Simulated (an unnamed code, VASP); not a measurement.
CdAgF3 in VASP and in the unnamed code

```
CELL_PARAMETERS angstrom
4.41835 0.00015 0.00178
-0.13499 4.47044 -0.00022
-0.23439 -0.33840 4.46431
ATOMIC_POSITIONS crystal
Cd 0.99665 0.99469 0.99606
Ag 0.67412 0.45116 0.44366
F 0.48930 0.07297 0.07700
F 0.93974 0.49323 0.93448
F 0.95462 0.93352 0.49436
```

Change from the starting cell: the structure that the rattled cell fell into.

Alike in both runs: functional PBE; k mesh 6 × 6 × 6; occupations gaussian, width 0.02 eV; no spin polarisation.

The unnamed code relaxed the structure, and its values are those at the end. VASP's run is a single point on that final structure, the one shown.

|  | VASP | unnamed code |
| --- | --- | --- |
| version | VASP 6.6.1 | unnamed code |
| potentials or method | VASP PAW PBE potentials, release 64 (Cd, Ag, F), cutoff 600 eV | scalar-relativistic, plane waves, PAW |
| valence electrons in the cell | 44 | 60 |

VASP gave:

- gap on the k mesh at the Fermi level (eV): 1.29
- least direct gap on the mesh (eV): 1.38
- pressure (GPa): 0.2
- rms of the force components (eV/Å): 0.018

Question: Estimate the unnamed code's values.

Answer: gap on the k mesh at the Fermi level (eV): 1.32; least direct gap on the mesh (eV): 1.40; pressure (GPa): 0.0; rms of the force components (eV/Å): 0.002.

VASP's potentials hold 44 valence electrons a cell and the unnamed code's 60, so a difference there can come from the potentials and not from the codes.

Cost of the runs:

- unnamed code: 176 s of wall time on 1 thread of an Arm Neoverse N1, started by `dft run input.yaml --threads 1 --pin off --max-ram 2560MiB --backend cpu --events-out ev --progress --plain --runs-dir out`.

Each run was timed once on a host shared with other jobs, which can slow it. The unnamed code's time covers its whole relaxation, of 3 steps. The unnamed code was a development build.
